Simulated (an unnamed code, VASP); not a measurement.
# One calculation of SiNi2, two programs

```
CELL_PARAMETERS angstrom
5.02486 0.00000 0.00000
0.00000 3.72911 0.00000
0.00000 0.00000 7.07476
ATOMIC_POSITIONS crystal
Si 0.28667 0.75000 0.61473
Si 0.71333 0.25000 0.38527
Si 0.21333 0.25000 0.11473
Si 0.78667 0.75000 0.88527
Ni 0.95942 0.75000 0.20374
Ni 0.04058 0.25000 0.79626
Ni 0.54058 0.25000 0.70374
Ni 0.45942 0.75000 0.29626
Ni 0.83067 0.75000 0.56035
Ni 0.16933 0.25000 0.43965
Ni 0.66933 0.25000 0.06035
Ni 0.33067 0.75000 0.93965
```

Alike in both runs: functional PBE; k mesh 8 × 10 × 6; occupations methfessel-paxton of order 1, width 0.1 eV; no spin polarisation.

The unnamed code relaxed the structure, and its values are those at the end. VASP's run is a single point on that final structure, the one shown.

|  | VASP | unnamed code |
| --- | --- | --- |
| version | VASP 6.6.1 | unnamed code |
| potentials or method | VASP PAW PBE potentials, release 64 (Si, Ni) | scalar-relativistic, plane waves, PAW |
| plane-wave cutoff (eV) | 600 | 420 |
| valence electrons in the cell | 96 | 160 |

The unnamed code gave:

| Item | Value |
| --- | --- |
| gap on the k mesh at the Fermi level (eV) | none |
| pressure (GPa) | 0.0 |
| rms of the force components (eV/Å) | 0.000 |

Problem. What did VASP give for the same quantities?

Solution. gap on the k mesh at the Fermi level (eV): none; pressure (GPa): 0.0; rms of the force components (eV/Å): 0.005.

A gap of «none» marks a metal or a gap that the smearing closes. VASP's potentials hold 96 valence electrons a cell and the unnamed code's 160, so a difference there can come from the potentials and not from the codes.

Cost of the runs:

|  | unnamed code | VASP |
| --- | --- | --- |
| wall time | 77 s | not given |
| run on | 4 threads | 1 core |
| processor | Intel Xeon 6975P-C (Granite Rapids) | virtual AMD Turin |
| launch command | `dft run input.yaml --threads 4 --pin off --max-ram 12288MiB --backend cpu --events-out ev --progress --plain --runs-dir out` | `mpirun -np 1 vasp_std > vasp.out` |

Each time is that of a single run on a shared host, so it is rough. The unnamed code's time covers its whole relaxation, of 6 steps. The unnamed code was a development build. These times show the scale of the cost.
